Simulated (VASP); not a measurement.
# GaSb (F-43m) in VASP: relaxation of cell and atoms with LDA

Aim: the relaxation of cell and atoms of GaSb with LDA.

All numbers are computed with VASP 6.6.1; they aren't measurements. Logs are shortened: lines on timing, memory, paths and dates and some standing lists are left out, and cuts for length are marked.

## 1. The cell of the first run

It takes space group F-43m (No. 216, cubic). The conventional cell has a = 6.120 Å, b = 6.120 Å, c = 6.120 Å, α = 90.00°, β = 90.00°, γ = 90.00°. Ga (site symmetry -43m) has 4 Sb at 2.65 Å within 3.5 Å. Within 3.5 Å of Sb (site symmetry -43m) lie 4 Ga at 2.65 Å.

## 2. Relaxation of cell and atoms, LDA

Contents of INCAR:

```
ALGO     = Normal         # electronic algorithm
EDIFF    = 1E-7           # SCF threshold, eV
EDIFFG   = -0.002         # ionic threshold
ENCUT    = 500            # plane-wave cutoff, eV
GGA_COMPAT= False        
IBRION   = 2              # ionic algorithm
ISIF     = 3              # what is computed and relaxed
ISMEAR   = 0              # smearing method
LASPH    = True           # aspherical terms in the spheres
LCHARG   = False          # write CHGCAR
LREAL    = False          # projectors in reciprocal space
LWAVE    = False          # write WAVECAR
NELM     = 120            # most SCF steps
NELMIN   = 4            
NSW      = 100            # ionic steps
PREC     = Accurate       # precision mode
SIGMA    = 0.1            # smearing width, eV
```

Contents of KPOINTS:

```
k-points
0
Gamma
  12 12 12
```

Contents of POSCAR:

```
GaSb
1.0
    0.0000000000      3.0600000000      3.0600000000
    3.0600000000      0.0000000000      3.0600000000
    3.0600000000      3.0600000000      0.0000000000
Ga Sb
1 1
Direct
    0.0000000000      0.0000000000      0.0000000000
    0.2500000000      0.2500000000      0.2500000000
```

Potentials or basis: VASP PAW LDA potentials, release 64 (Ga_d, Sb).

Command:

```
> cat potpaw_LDA.64/Ga_d/POTCAR potpaw_LDA.64/Sb/POTCAR > POTCAR
> mpirun -np 1 vasp_std > vasp.out
```

OUTCAR:

```text
EDIFF = 1E-7
   EDIFFG = -0.002
   ENCUT = 500
   IBRION = 2
   ISIF = 3
   ISMEAR = 0
   LASPH = True
   LREAL = False
   NELM = 120
   NELMIN = 4
   NSW = 100
   PREC = Accurate

 ion  position               nearest neighbor table
   1  0.000  0.000  0.000-   2 2.65   2 2.65   2 2.65   2 2.65
   2  0.250  0.250  0.250-   1 2.65   1 2.65   1 2.65   1 2.65

  LATTYP: Found a face centered cubic cell.
 ALAT       =     6.1200000000

  Lattice vectors:

 A1 = (   0.0000000000,   3.0600000000,   3.0600000000)
 A2 = (   3.0600000000,   0.0000000000,   3.0600000000)
 A3 = (   3.0600000000,   3.0600000000,   0.0000000000)

Analysis of symmetry for initial positions (statically):
=====================================================================
 Subroutine PRICEL returns:
 Original cell was already a primitive cell.

 Routine SETGRP: Setting up the symmetry group for a
 face centered cubic supercell.

 Subroutine GETGRP returns: Found 24 space group operations
 (whereof 24 operations were pure point group operations)
 out of a pool of 48 trial point group operations.

The static configuration has the point symmetry T_d .

Analysis of symmetry for dynamics (positions and initial velocities):
=====================================================================
 Subroutine PRICEL returns:
 Original cell was already a primitive cell.

 Routine SETGRP: Setting up the symmetry group for a
 face centered cubic supercell.

 Subroutine GETGRP returns: Found 24 space group operations
 (whereof 24 operations were pure point group operations)
 out of a pool of 48 trial point group operations.

The dynamic configuration has the point symmetry T_d .

 Subroutine INISYM returns: Found 24 space group operations
 (whereof 24 operations are pure point group operations),
 and found     1 'primitive' translations

----------------------------------------------------------------------------------------

                                     Primitive cell

  volume of cell :      57.3052

  direct lattice vectors                    reciprocal lattice vectors
     0.000000000  3.060000000  3.060000000    -0.163398693  0.163398693  0.163398693
     3.060000000  0.000000000  3.060000000     0.163398693 -0.163398693  0.163398693
     3.060000000  3.060000000  0.000000000     0.163398693  0.163398693 -0.163398693

  length of vectors
     4.327493501  4.327493501  4.327493501     0.283014838  0.283014838  0.283014838

  position of ions in fractional coordinates (direct lattice)
[... 101 lines left out ...]
  Fermi-wavevector in a.u.,A,eV,Ry     =   1.112844  2.102970 16.849747  1.238421
  Thomas-Fermi vector in A             =   2.249422
   LORBIT       =      0    0 simple, 1 ext, 2 COOP (PROOUT), +10 PAW based schemes
   GGA     = CA    functional components
   LHFCALC =     F    Hartree Fock is set to
   AEXX    =    0.0000 exact exchange contribution
   IVDW    =     0    specifies the selected vdW correction
   LEPSILON=     F    determine dielectric tensor
   LRPA    =     F    only Hartree local field effects (RPA)
 conjugate gradient relaxation of ions
 non-spin polarized calculation
 Gauss-broadening in eV      SIGMA  =   0.10
  energy-cutoff  :      500.00
  volume of cell :       57.31
 maximum number of plane-waves:      1475
   NGX = 15   NGY = 15   NGZ = 15

--------------------------------------- Ionic step        1  -------------------------------------------

 number of electron      17.9999986 magnetization

 Free energy of the ion-electron system (eV)
  ---------------------------------------------------
  ext. energy  EPLUGINS =         0.00000000
  ---------------------------------------------------
  free energy    TOTEN  =        -8.66479104 eV

  energy without entropy =       -8.66466013  energy(sigma->0) =       -8.66472559

------------------------ aborting loop because EDIFF is reached ----------------------------------------

  FORCE on cell =-STRESS in cart. coord.  units (eV):
  Direction    XX          YY          ZZ          XY          YZ          ZX
  --------------------------------------------------------------------------------------
  -------------------------------------------------------------------------------------
  Total       -0.5831318     -0.5831318     -0.5831318     -0.0000000      0.0000000     -0.0000000
  in kB      -16.3035810    -16.3035810    -16.3035810     -0.0000000      0.0000000     -0.0000000
  external PRESSURE =     -16.3035810 kB  Pullay stress =       0.0000000 kB
[... 59 lines left out ...]
--------------------------------------- Ionic step        3  -------------------------------------------

 number of electron      17.9999988 magnetization

 Free energy of the ion-electron system (eV)
  ---------------------------------------------------
  ext. energy  EPLUGINS =         0.00000000
  ---------------------------------------------------
  free energy    TOTEN  =        -8.67396762 eV

  energy without entropy =       -8.67387286  energy(sigma->0) =       -8.67392024

 E-fermi :   5.0750     XC(G=0):  -9.5279

 val. band max:        4.9951424918   @ k =   0.0000   0.0000   0.0000
 cond. band min:       5.0876955247   @ k =   0.0000   0.0000   0.0000
 fundamental gap:      0.0925530329
 Fermi energy:         5.0749737861

 k-point     1 :       0.0000    0.0000    0.0000
  band No.  band energies     occupation
      1     -10.2105      2.00000
      2     -10.2105      2.00000
      3     -10.2105      2.00000
      4     -10.1564      2.00000
      5     -10.1564      2.00000
      6      -6.7356      2.00000
      7       4.9951      1.74110
      8       4.9951      1.74110
      9       4.9951      1.74110
     10       5.0877      0.85722
     11       7.7366      0.00000
     12       7.7366      0.00000
     13       7.7366      0.00000
[... 354 lines left out ...]
  band No.  band energies     occupation
      1     -10.2445      2.00000
      2     -10.1962      2.00000
      3     -10.1951      2.00000
      4     -10.1583      2.00000
      5     -10.1567      2.00000
      6      -4.8365      2.00000
      7      -1.4688      2.00000
      8       2.1322      2.00000
      9       3.4631      2.00000
     10       6.6598      0.00000
     11       8.7199      0.00000
     12       9.5424      0.00000
     13      11.8981      0.00000

 [... further k-points ...]

------------------------ aborting loop because EDIFF is reached ----------------------------------------

  FORCE on cell =-STRESS in cart. coord.  units (eV):
  Direction    XX          YY          ZZ          XY          YZ          ZX
  --------------------------------------------------------------------------------------
  -------------------------------------------------------------------------------------
  Total       -0.0013780     -0.0013780     -0.0013780     -0.0000000      0.0000000      0.0000000
  in kB       -0.0397502     -0.0397502     -0.0397502     -0.0000000      0.0000000      0.0000000
  external PRESSURE =      -0.0397502 kB  Pullay stress =       0.0000000 kB
[... 17 lines left out ...]
  FREE ENERGIE OF THE ION-ELECTRON SYSTEM (eV)
  ---------------------------------------------------
  free  energy   TOTEN  =        -8.6739676162 eV

  energy  without entropy=       -8.6738728627  energy(sigma->0) =       -8.67392024

 reached required accuracy - stopping structural energy minimisation
```

OSZICAR:

```text
N       E                     dE             d eps       ncg     rms          rms(c)
DAV:   1     0.754639181810E+02    0.75464E+02   -0.86083E+03  1904   0.162E+03
[... 23 lines left out ...]
DAV:   1    -0.869388249258E+01   -0.21112E-01   -0.27416E-01  2457   0.987E+00    0.797E-01
DAV:   2    -0.867831439018E+01    0.15568E-01   -0.30101E-02  2357   0.355E+00    0.366E-01
DAV:   3    -0.867441731038E+01    0.38971E-02   -0.48437E-03  2462   0.125E+00    0.801E-02
DAV:   4    -0.867400643310E+01    0.41088E-03   -0.47651E-04  2443   0.343E-01    0.273E-02
DAV:   5    -0.867396937609E+01    0.37057E-04   -0.27624E-05  2363   0.701E-02    0.828E-03
DAV:   6    -0.867396761208E+01    0.17640E-05   -0.54444E-06  2277   0.447E-02    0.303E-03
DAV:   7    -0.867396761620E+01   -0.41205E-08   -0.46476E-07  2110   0.900E-03
   3 F= -.86739676E+01 E0= -.86739202E+01  d E =-.917658E-02
```

CONTCAR:

```text
GaSb
   1.00000000000000
    -0.0000000000000000    3.0282669506730362    3.0282669506730362
     3.0282669506730362    0.0000000000000000    3.0282669506730362
     3.0282669506730362    3.0282669506730362   -0.0000000000000000
  Ga              Sb
     1     1
Direct
     0.0000000000000000    0.0000000000000000    0.0000000000000000
     0.2500000000000000    0.2500000000000000    0.2500000000000000

  0.00000000E+00  0.00000000E+00  0.00000000E+00
  0.00000000E+00  0.00000000E+00  0.00000000E+00
```

Wall time 51 s (1 thread of Intel Xeon (Emerald Rapids), shared host); peak memory 0.2 GiB.

Results:

| Quantity | Value |
| --- | --- |
| Free energy | -8.6740 eV |
| Relaxed volume | 27.77 Å³/atom |
| Relaxed cell | a = 4.283 Å, b = 4.283 Å, c = 4.283 Å, α = 60.00°, β = 60.00°, γ = 60.00° |
| Space group after relaxing (to 0.1 Å) | F-43m (No. 216) |
| Energy gained by relaxing | 4.6 meV/atom |
| Ionic steps | 3 |
| Pressure after relaxing | 0.0 GPa |
| Band gap on the k mesh | 0.09 eV |

Step by step:
```tsv
step	energy change (eV)	largest force (eV/Å)	pressure (GPa)	volume (Å³)
1	0.0000	0.0000	-1.63	57.31
2	-0.0080	0.0000	0.64	54.92
3	-0.0092	0.0000	0.00	55.54
```

Final structure:
```
Ga Sb
1.0
     0.00000    3.02827    3.02827
     3.02827    0.00000    3.02827
     3.02827    3.02827    0.00000
Ga Sb
1 1
Direct
  0.00000 0.00000 0.00000
  0.25000 0.25000 0.25000
```

Caveat: semilocal functionals underestimate gaps, and a narrow one can read as zero; spin-orbit coupling is left out, which moves the levels of the heavy elements. A k mesh can miss the band edges.
